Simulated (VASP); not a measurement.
Input of a VASP 6.6.1 run:

File INCAR:

```
PREC     = Accurate       # precision mode
ENCUT    = 500            # plane-wave cutoff, eV
EDIFF    = 1E-6           # SCF threshold, eV
ISMEAR   = 0              # smearing method
SIGMA    = 0.05           # smearing width, eV
LREAL    = F              # projectors in reciprocal space
LASPH    = T              # aspherical terms in the spheres
NELM     = 200            # most SCF steps
ALGO     = Normal         # electronic algorithm
ISIF     = 2              # what is computed and relaxed
LWAVE    = F              # write WAVECAR
LCHARG   = F              # write CHGCAR
ISPIN    = 2              # spin polarisation
MAGMOM   = 7.29 -0.56 -0.56 # initial moments
LORBIT   = 11             # projections on sites
NUPDOWN  = 5.4            # fixed moment
LMAXMIX  = 6              # l up to which the mixer works
LDAU     = T              # DFT+U
LDAUTYPE = 2            
LDAUL    = 3 -1           # shell
LDAUU    = 6 0            # U, eV
LDAUJ    = 0 0          
LDAUPRINT= 1            
NBANDS   = 26             # bands
GGA_COMPAT= F
```

KPOINTS

```
regular mesh
0
Gamma
  5 5 5
```

The input POSCAR:

```
CmSe2
1.0
    0.0000000000      3.4046647951      3.4046647951
    3.4046647951      0.0000000000      3.4046647951
    3.4046647951      3.4046647951      0.0000000000
Cm Se
1 2
Direct
    0.0000000000      0.0000000000      0.0000000000
    0.2500000000      0.2500000000      0.2500000000
    0.7500000000      0.7500000000      0.7500000000
```

Potentials or basis: VASP PAW LDA potentials, release 64 (Cm, Se).

Launch:

```sh
$ cat potpaw_LDA.64/Cm/POTCAR potpaw_LDA.64/Se/POTCAR > POTCAR
$ mpirun -np 1 vasp_std > vasp.out
```

(1) What does it give for the pressure?

Results:

(1) 0.2 GPa.

Caveat: the magnetic or orbital state may not be the lowest; the total moment is fixed, so each spin has its own Fermi level and the state may be an excited one.

The LDA+U single point behind this (3 atoms in its input) took 1.9 min of wall time on one MPI rank of Intel Xeon 8259CL. The host was shared, so the time is rough.
